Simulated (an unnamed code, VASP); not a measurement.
GeSb4Te4 in VASP and in the unnamed code

File INCAR:

```
ALGO = Normal
EDIFF = 1E-6
ENCUT = 520
GGA = PE
ISIF = 2
ISMEAR = 0
LASPH = T
LCHARG = F
LREAL = F
LWAVE = F
NBANDS = 39
NELM = 80
PREC = Accurate
SIGMA = 0.03
```

Contents of KPOINTS:

```
k-points
0
Gamma
  12 12 2
```

POSCAR

```
GeSb4Te4
1.0
    4.3299847595      0.0000000000      0.0000000000
   -2.1649923797      3.7498767997      0.0000000000
    0.0000000000      0.0000000000     16.2367197583
Ge Sb Te
1 4 4
Direct
    0.0000000000      0.0000000000      0.0000000000
    0.3333333333      0.6666666667      0.5440991995
    0.6666666667      0.3333333333      0.4559008005
    0.6666666667      0.3333333333      0.7907683463
    0.3333333333      0.6666666667      0.2092316537
    0.3333333333      0.6666666667      0.9045184749
    0.6666666667      0.3333333333      0.0954815251
    0.0000000000      0.0000000000      0.6939667076
    0.0000000000      0.0000000000      0.3060332924
```

Input for the unnamed code:

```yaml
crystal:
  lattice:
    - [4.3299847595, 0.0, 0.0]
    - [-2.1649923797, 3.7498767997, 0.0]
    - [0.0, 0.0, 16.2367197583]
  atoms:
    - { symbol: Ge, position: [0.0, 0.0, 0.0] }
    - { symbol: Sb, position: [0.3333333333, 0.6666666667, 0.5440991995] }
    - { symbol: Sb, position: [0.6666666667, 0.3333333333, 0.4559008005] }
    - { symbol: Sb, position: [0.6666666667, 0.3333333333, 0.7907683463] }
    - { symbol: Sb, position: [0.3333333333, 0.6666666667, 0.2092316537] }
    - { symbol: Te, position: [0.3333333333, 0.6666666667, 0.9045184749] }
    - { symbol: Te, position: [0.6666666667, 0.3333333333, 0.0954815251] }
    - { symbol: Te, position: [0.0, 0.0, 0.6939667076] }
    - { symbol: Te, position: [0.0, 0.0, 0.3060332924] }
basis:
  ecutwfc: 420
kpoints:
  mp_grid: { grid: [12, 12, 2] }
hamiltonian:
  xc: pbe
scf:
  occupations: { method: gaussian, width: 0.03 }
output:
  forces: true
  stress: true
  eigenvalues: true
```

Change from the starting cell: strain +0.000 along x and y, -0.080 along z, atoms carried along.

Alike in both runs: task single point; functional PBE; k mesh 12 × 12 × 2; occupations gaussian, width 0.03 eV; no spin polarisation.

```csv
,VASP,unnamed code
version,VASP 6.6.1,unnamed code
potentials or method,"VASP PAW PBE potentials, release 64 (Ge_d, Sb, Te)","scalar-relativistic, plane waves, PAW"
plane-wave cutoff (eV),520,420
valence electrons in the cell,58,138
```

```tsv
	VASP	unnamed code	unnamed code less VASP
gap on the k mesh at the Fermi level (eV)	none	none	-
pressure (GPa)	4.7	4.6	-0.03
traceless stress, the component that is largest in VASP (GPa)	1.58	1.61	+0.033
rms of the force components (eV/Å)	0.287	0.268	-0.0183
```

Atom by atom the forces differ by 0.020 eV/Å (rms over components). A gap of «none» marks a metal or a gap that the smearing closes. With one functional, cell and mesh, what is left measures potentials, basis and numerics. VASP's potentials hold 58 valence electrons a cell and the unnamed code's 138, so a difference there can come from the potentials and not from the codes.

Spin-orbit coupling is off throughout.

Run times:

- unnamed code: 23 s of wall time on 2 threads of an Arm Neoverse V2, started by `dft run input.yaml --threads 2 --pin off --max-ram 5120MiB --backend cpu --events-out ev --progress --plain --runs-dir out`.

Each run was timed once on a shared host, so it is rough. A time includes anything else that the run computed. The unnamed code was a development build.
